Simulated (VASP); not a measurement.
# Hf13Ta3Al3V (P1) in VASP: single point with r2SCAN

Aim: the single point of Hf13Ta3Al3V with r2SCAN.

All numbers are computed with VASP 6.6.1; they aren't measurements. Logs are shortened: lines on timing, memory, paths and dates and some standing lists are left out, and cuts for length are marked.

**1. The cell of the first run**

The typed cell holds 20 atoms: a = 7.307 Å, b = 8.122 Å, c = 7.207 Å, α = 76.57°, β = 85.75°, γ = 76.28°.

**2. Single point, r2SCAN**

Contents of POSCAR:

```
Hf13Ta3Al3V
1.0
   -5.4003681437      4.6424458327     -1.6361697557
   -5.6517804384     -1.5619347961      5.6193875960
    1.6126230759      4.5909293917      5.3164588602
Al V Hf Ta
3 1 13 3
Direct
    0.7922403132      0.2435731085      0.2954181737
    0.6124773263      0.6471287483      0.6057318624
    0.8163933558      0.8448108986      0.8121072220
    0.7192834022      0.6797705087      0.1981033832
    1.0073704840      1.0398104240      0.0199402210
    0.4815338706      0.4500912999     -0.0158299237
    0.5951964871      0.0517499113      0.0920625437
    0.1985474991      0.2481888465      0.2127543001
    0.3207974370      0.8279591917      0.3165548865
    0.4221088277      0.4524667109      0.4041963817
    0.5050267508      0.0468765449      0.5119883151
    0.9776793051      0.4662927724      0.4756328634
    0.0794629025      0.0376303627      0.5866073126
    0.7040455914      0.2415686153      0.7044412304
    0.2694011456      0.2599583969      0.7811129670
    0.8900566628      0.4636892977      0.9193081168
    0.4140687558      0.8328139292      0.9026770106
    0.1072100201      0.6508553169      0.0957832739
    0.8757542049      0.8501265201      0.3986901297
    0.2068007390      0.6521523464      0.6922901731
```

Contents of INCAR.step1:

```
PREC = Accurate
ENCUT = 520
ISMEAR = 0
SIGMA = 0.1
LREAL = Auto
LASPH = T
NELM = 60
NBANDS = 108
ISYM = 0
GGA = PE
ALGO = Normal
EDIFF = 1E-4
LWAVE = T
LCHARG = F
```

Contents of INCAR.step2:

```
PREC = Accurate
ENCUT = 520
EDIFF = 1E-6
ISMEAR = 0
SIGMA = 0.1
LREAL = Auto
LASPH = T
NELM = 60
ALGO = Normal
ISIF = 2
LWAVE = F
LCHARG = T
METAGGA = R2SCAN
LMIXTAU = T
LELF = T
LVHAR = T
NBANDS = 108
ISYM = 0
ISTART = 1
```

Contents of KPOINTS:

```
Automatic mesh
0
Gamma
  2 2 2
  0.5 0.5 0.5
```

Potentials or basis: VASP PAW PBE potentials, release 64 (Al, V_sv, Hf_pv, Ta_pv).

On the command line:

```bash
$ cat potpaw_PBE.64/Al/POTCAR potpaw_PBE.64/V_sv/POTCAR potpaw_PBE.64/Hf_pv/POTCAR potpaw_PBE.64/Ta_pv/POTCAR > POTCAR
$ cp INCAR.step1 INCAR
$ mpirun -np 1 vasp_std > vasp.out
$ cp INCAR.step2 INCAR
$ mpirun -np 1 vasp_std > vasp.out
```

OUTCAR:

```text
PREC = Accurate
   ENCUT = 520
   EDIFF = 1E-6
   ISMEAR = 0
   LREAL = Auto
   LASPH = T
   NELM = 60
   ISIF = 2
   METAGGA = R2SCAN
   ISYM = 0
   ISTART = 1

 ion  position               nearest neighbor table
   1  0.792  0.244  0.295-  14 2.97  10 2.99   8 2.99  13 2.99   5 3.00   7 3.01  16 3.02  19 3.03
                            12 3.05  11 3.06   6 3.19
   2  0.612  0.647  0.606-  12 2.93  19 2.93   4 2.95   9 2.97  20 2.98  10 2.99  17 2.99  16 3.02
                             6 3.04  11 3.08   3 3.10  14 3.12
   3  0.816  0.845  0.812-   4 2.91  13 2.93  16 2.94  18 2.96  19 2.97  17 2.98   5 3.03   7 3.05
                            14 3.06  20 3.08   2 3.10  11 3.14
   4  0.719  0.680  0.198-  19 2.69  12 2.82  18 2.84   7 2.87   3 2.91   2 2.95  16 2.98   9 3.02
                            17 3.04  10 3.24
   5  0.007  0.040  0.020-  18 3.00   1 3.00   7 3.00  19 3.02   3 3.03   8 3.04  15 3.09  13 3.13
                             9 3.15  14 3.17  17 3.21  16 3.26
   6  0.482  0.450  0.984-  20 2.93  17 2.95  18 2.99  16 3.01  10 3.03   2 3.04  14 3.06   7 3.07
                            15 3.07   8 3.09   1 3.19
   7  0.595  0.052  0.092-   4 2.87   5 3.00  14 3.01   1 3.01  19 3.03  11 3.04  17 3.05   3 3.05
                             6 3.07   8 3.13   9 3.13  15 3.27
   8  0.199  0.248  0.213-   1 2.99  12 3.01  13 3.03   5 3.04   6 3.09  15 3.10  18 3.10  11 3.11
                            16 3.12   7 3.13  10 3.16   9 3.24
   9  0.321  0.828  0.317-  10 2.89  20 2.92   2 2.97  17 3.00   4 3.02  13 3.07  18 3.09  11 3.09
                             7 3.13   5 3.15  19 3.23   8 3.24
  10  0.422  0.452  0.404-   9 2.89   1 2.99   2 2.99  14 3.02   6 3.03  20 3.05  15 3.08  11 3.12
                             8 3.16  18 3.19  12 3.23   4 3.24
  11  0.505  0.047  0.512-  19 2.96  14 2.99   7 3.04   1 3.06  15 3.06  17 3.06   2 3.08   9 3.09
                             8 3.11  10 3.12  13 3.13   3 3.14
  12  0.978  0.466  0.476-   4 2.82   2 2.93  19 2.96  18 3.00   8 3.01   1 3.05  15 3.08  14 3.15
                            20 3.19  16 3.21  10 3.23  13 3.30
  13  0.079  0.038  0.587-   3 2.93  19 2.95  20 2.98   1 2.99  14 3.02   8 3.03   9 3.07  15 3.13
                             5 3.13  11 3.13  12 3.30  17 3.33
  14  0.704  0.242  0.704-   1 2.97  11 2.99   7 3.01  10 3.02  13 3.02   3 3.06   6 3.06   2 3.12
                            12 3.15  15 3.16   5 3.17  16 3.21
  15  0.269  0.260  0.781-  20 3.03  11 3.06   6 3.07  10 3.08  12 3.08   5 3.09  16 3.10   8 3.10
                            13 3.13  14 3.16   7 3.27  17 3.30
  16  0.890  0.464  0.919-   3 2.94  18 2.96   4 2.98   6 3.01   1 3.02   2 3.02  15 3.10   8 3.12
                            14 3.21  12 3.21  20 3.21   5 3.26
  17  0.414  0.833  0.903-   6 2.95   3 2.98   2 2.99   9 3.00  20 3.03   4 3.04   7 3.05  18 3.05
                            11 3.06   5 3.21  15 3.30  13 3.33
  18  0.107  0.651  0.096-   4 2.84  20 2.94   3 2.96  16 2.96   6 2.99   5 3.00  12 3.00  17 3.05
                             9 3.09   8 3.10  19 3.17  10 3.19
  19  0.876  0.850  0.399-   4 2.69   2 2.93  13 2.95  12 2.96  11 2.96   3 2.97   5 3.02   7 3.03
                             1 3.03  18 3.17  20 3.20   9 3.23
  20  0.207  0.652  0.692-   9 2.92   6 2.93  18 2.94   2 2.98  13 2.98  15 3.03  17 3.03  10 3.05
                             3 3.08  12 3.19  19 3.20  16 3.21

IMPORTANT INFORMATION: All symmetrisations will be switched off!
NOSYMM: (Re-)initialisation of all symmetry stuff for point group C_1.

----------------------------------------------------------------------------------------

                                     Primitive cell

  volume of cell :     404.0600

  direct lattice vectors                    reciprocal lattice vectors
    -5.400368144  4.642445833 -1.636169756    -0.084398789  0.096791103 -0.057981768
    -5.651780438 -1.561934796  5.619387596    -0.079673595 -0.064525839  0.079887207
     1.612623076  4.590929392  5.316458860     0.058239154  0.097990484  0.085811781

  length of vectors
     7.307074029  8.121562620  7.207074349     0.140902657  0.129974734  0.142680047

  position of ions in fractional coordinates (direct lattice)
     0.792240313  0.243573109  0.295418174
     0.612477326  0.647128748  0.605731862
     0.816393356  0.844810899  0.812107222
     0.719283402  0.679770509  0.198103383
     0.007370484  0.039810424  0.019940221
     0.481533871  0.450091300  0.984170076
[... 12 lines left out ...]
     0.875754205  0.850126520  0.398690130
     0.206800739  0.652152346  0.692290173

  ion indices of the primitive-cell ions
   primitive index   ion index
                 1           1
                 2           2
                 3           3
                 4           4
                 5           5
                 6           6
[... 12 lines left out ...]
                19          19
                20          20

----------------------------------------------------------------------------------------

 KPOINTS: Automatic mesh

Automatic generation of k-mesh.
 Grid dimensions read from file:
 generate k-points for:    2    2    2

 Generating k-lattice:

  Cartesian coordinates                     Fractional coordinates (reciprocal lattice)
    -0.042199394  0.048395552 -0.028990884     0.500000000  0.000000000 -0.000000000
    -0.039836798 -0.032262920  0.039943604    -0.000000000  0.500000000  0.000000000
     0.029119577  0.048995242  0.042905891    -0.000000000 -0.000000000  0.500000000

  Length of vectors
     0.070451328  0.064987367  0.071340023

  Shift w.r.t. Gamma in fractional coordinates (k-lattice)
     0.500000000  0.500000000  0.500000000

 Subroutine IBZKPT returns following result:
 ===========================================

 Found      4 irreducible k-points:

 Following reciprocal coordinates:
            Coordinates               Weight
  0.250000  0.250000  0.250000      2.000000
 -0.250000  0.250000  0.250000      2.000000
  0.250000 -0.250000  0.250000      2.000000
 -0.250000 -0.250000  0.250000      2.000000
   k-points           NKPTS =      4   k-points in BZ     NKDIM =      4   number of bands    NBANDS=    108
   number of dos      NEDOS =    301   number of ions     NIONS =     20
   total plane-waves  NPLWV = 174960
   dimension x,y,z NGX =    54 NGY =   60 NGZ =   54
   dimension x,y,z NGXF=   108 NGYF=  120 NGZF=  108
   ions per type =               3   1  13   3
   NGX,Y,Z   is equivalent  to a cutoff of  12.29, 12.28, 12.46 a.u.
   NGXF,Y,Z  is equivalent  to a cutoff of  24.57, 24.56, 24.91 a.u.
 SYSTEM =  unknown system
   PREC   = accura    normal or accurate (medium, high low for compatibility)
   ISTART =      1    job   : 0-new  1-cont  2-samecut
   ICHARG =      0    charge: 1-file 2-atom 10-const
   ISPIN  =      1    spin polarized calculation?
   LNONCOLLINEAR =      F non collinear calculations
   LSORBIT =      F    spin-orbit coupling
   LASPH  =      T    aspherical Exc in radial PAW
   ENCUT  =  520.0 eV  38.22 Ry    6.18 a.u.  13.59 15.10 13.40*2*pi/ulx,y,z
   NELM   =     60;   NELMIN=  2; NELMDL=  0     # of ELM steps
   EDIFF  = 0.1E-05   stopping-criterion for ELM
   LREAL  =      T    real-space projection
   EDIFFG = 0.1E-04   stopping-criterion for IOM
   NSW    =      0    number of steps for IOM
   IBRION =     -1    ionic relax: 0-MD 1-quasi-New 2-CG
   NFREE  =      0    steps in history (QN), initial steepest desc. (CG)
   ISIF   =      2    stress and relaxation
   ISYM   =      0    0-nonsym 1-usesym 2-fastsym
   POTIM  = 0.5000    time-step for ionic-motion
   TEBEG  =    0.0;   TEEND  =   0.0 temperature during run
   PSTRESS=    0.0 pullay stress
   NELECT =     185.0000    total number of electrons
   NUPDOWN=      -1.0000    fix difference up-down
   EMIN   =  10.00;   EMAX   =-10.00  energy-range for DOS
   EFERMI =   0.00;   METHOD = LEGACY
   ISMEAR =     0;   SIGMA  =   0.10  broadening in eV -4-tet -1-fermi 0-gaus
   EFERMI_NEDOS =   21; number of points for ismear=-14 and -15
   IALGO  =     38    algorithm
   IMIX   =      4    mixing-type and parameters
     AMIX     =   0.40;   BMIX     =  1.00
     AMIX_MAG =   1.60;   BMIX_MAG =  1.00
  volume/ion in A,a.u.               =      20.20       136.34
  Fermi-wavevector in a.u.,A,eV,Ry     =   1.261779  2.384417 21.661665  1.592087
  Thomas-Fermi vector in A             =   2.395221
   LORBIT       =      0    0 simple, 1 ext, 2 COOP (PROOUT), +10 PAW based schemes
   METAGGA = R2SCAN    functional components
   LHFCALC =     F    Hartree Fock is set to
   AEXX    =    0.0000 exact exchange contribution
   IVDW    =     0    specifies the selected vdW correction
   LEPSILON=     F    determine dielectric tensor
   LRPA    =     F    only Hartree local field effects (RPA)
 non-spin polarized calculation
 Gauss-broadening in eV      SIGMA  =   0.10
  energy-cutoff  :      520.00
  volume of cell :      404.06
 maximum number of plane-waves:     10893
 NGX is ok and might be reduce to    54

 number of electron     185.0000010 magnetization

 Free energy of the ion-electron system (eV)
  ---------------------------------------------------
  ext. energy  EPLUGINS =         0.00000000
  ---------------------------------------------------
  free energy    TOTEN  =      -767.66767689 eV

  energy without entropy =     -767.60192383  energy(sigma->0) =     -767.63480036

 E-fermi :   5.3934     XC(G=0): -12.3230

 val. band max:        5.3609579839   @ k =   0.2500  -0.2500   0.2500
 cond. band min:       5.4295274907   @ k =  -0.2500  -0.2500   0.2500
 fundamental gap:      0.0685695068
 Fermi energy:         5.3934466543

 k-point     1 :       0.2500    0.2500    0.2500
  band No.  band energies     occupation
      1     -61.2785      2.00000
      2     -34.0816      2.00000
      3     -34.0320      2.00000
      4     -33.8922      2.00000
      5     -30.1368      2.00000
      6     -30.0776      2.00000
[... 96 lines left out ...]
    103       6.3847      0.00000
    104       6.4890      0.00000

 k-point     2 :      -0.2500    0.2500    0.2500
  band No.  band energies     occupation
      1     -61.2785      2.00000
      2     -34.0816      2.00000
      3     -34.0320      2.00000
      4     -33.8922      2.00000
      5     -30.1369      2.00000
      6     -30.0776      2.00000
[... 96 lines left out ...]
    103       6.4610      0.00000
    104       6.4972      0.00000

 k-point     3 :       0.2500   -0.2500    0.2500
  band No.  band energies     occupation
      1     -61.2785      2.00000
      2     -34.0816      2.00000
      3     -34.0320      2.00000
      4     -33.8922      2.00000
      5     -30.1368      2.00000
      6     -30.0776      2.00000
[... 96 lines left out ...]
    103       6.4086      0.00000
    104       6.4814      0.00000

 k-point     4 :      -0.2500   -0.2500    0.2500
  band No.  band energies     occupation
      1     -61.2785      2.00000
      2     -34.0816      2.00000
      3     -34.0320      2.00000
      4     -33.8922      2.00000
      5     -30.1369      2.00000
      6     -30.0776      2.00000
[... 96 lines left out ...]
    103       6.4818      0.00000
    104       6.5578      0.00000
 [bands above 104 left out]

------------------------ aborting loop because EDIFF is reached ----------------------------------------

  FORCE on cell =-STRESS in cart. coord.  units (eV):
  Direction    XX          YY          ZZ          XY          YZ          ZX
  --------------------------------------------------------------------------------------
  -------------------------------------------------------------------------------------
  Total       -0.9642014     -0.9782282     -1.0037977     -0.0791072      0.0897344     -0.1173141
  in kB       -3.8232483     -3.8788670     -3.9802554     -0.3136757      0.3558147     -0.4651735
  external PRESSURE =      -3.8941235 kB  Pullay stress =       0.0000000 kB

 VOLUME and BASIS-vectors are now :
 -----------------------------------------------------------------------------
  energy-cutoff  :      520.00
  volume of cell :      404.06
      direct lattice vectors                 reciprocal lattice vectors
    -5.400368144  4.642445833 -1.636169756    -0.084398789  0.096791103 -0.057981768
    -5.651780438 -1.561934796  5.619387596    -0.079673595 -0.064525839  0.079887207
     1.612623076  4.590929392  5.316458860     0.058239154  0.097990484  0.085811781

 POSITION                                       TOTAL-FORCE (eV/Angst)
 -----------------------------------------------------------------------------------
     -5.17861      4.65373      1.64307        -0.010684      0.005287      0.000722
     -5.98822      4.61349      5.85470         0.016262      0.003887      0.001090
     -7.87389      6.19885      7.72910        -0.002856     -0.007616      0.017166
     -7.40684      3.18696      3.69623         0.014759      0.014143     -0.007191
     -0.23265      0.06358      0.31766        -0.012074     -0.008683      0.011061
     -3.55718      6.05074      6.97367         0.016627      0.010801     -0.010584
[... 12 lines left out ...]
     -8.89119      4.56816      5.46393         0.003044     -0.012691      0.002892
     -3.68622      3.11970      7.00687         0.011032      0.015364     -0.011479
 -----------------------------------------------------------------------------------
    total drift:                                0.004866      0.006189     -0.007345

  FREE ENERGIE OF THE ION-ELECTRON SYSTEM (eV)
  ---------------------------------------------------
  free  energy   TOTEN  =      -767.6676768948 eV

  energy  without entropy=     -767.6019238342  energy(sigma->0) =     -767.63480036
```

Wall time 15 min (1 thread of Intel Xeon 6975P-C (Granite Rapids), shared host); peak memory 0.55 GiB.

Results:

* Free energy: -767.6677 eV
* Pressure: -0.4 GPa
* Largest force: 0.041 eV/Å
* Band gap on the k mesh: zero (an odd number of electrons rules out a gap without spin polarisation)

Forces on the atoms (eV/Å):
```
Al  -0.011  0.005  0.001
Al   0.016  0.004  0.001
Al  -0.003 -0.008  0.017
V    0.015  0.014 -0.007
Hf  -0.012 -0.009  0.011
Hf   0.017  0.011 -0.011
Hf   0.006 -0.005  0.013
Hf  -0.001  0.001 -0.012
Hf  -0.039 -0.007 -0.013
Hf   0.020 -0.007 -0.001
Hf  -0.003 -0.013  0.013
Hf   0.000 -0.001 -0.014
Hf  -0.028  0.000 -0.004
Hf   0.005  0.002  0.001
Hf  -0.008  0.008 -0.003
Hf  -0.005  0.010 -0.013
Hf   0.030 -0.006  0.017
Ta  -0.015 -0.003  0.013
Ta   0.003 -0.013  0.003
Ta   0.011  0.015 -0.011
```

Caveat: the k points lie up to 0.45 Å⁻¹ apart, too coarse for converged energies and pressures of a metal; the PAW data sets were made with another functional, which shifts forces and pressure a little; spin-orbit coupling is left out, which moves the levels of the heavy elements.

The gap in the log of VASP goes by the Fermi energy; the results here count the filled bands.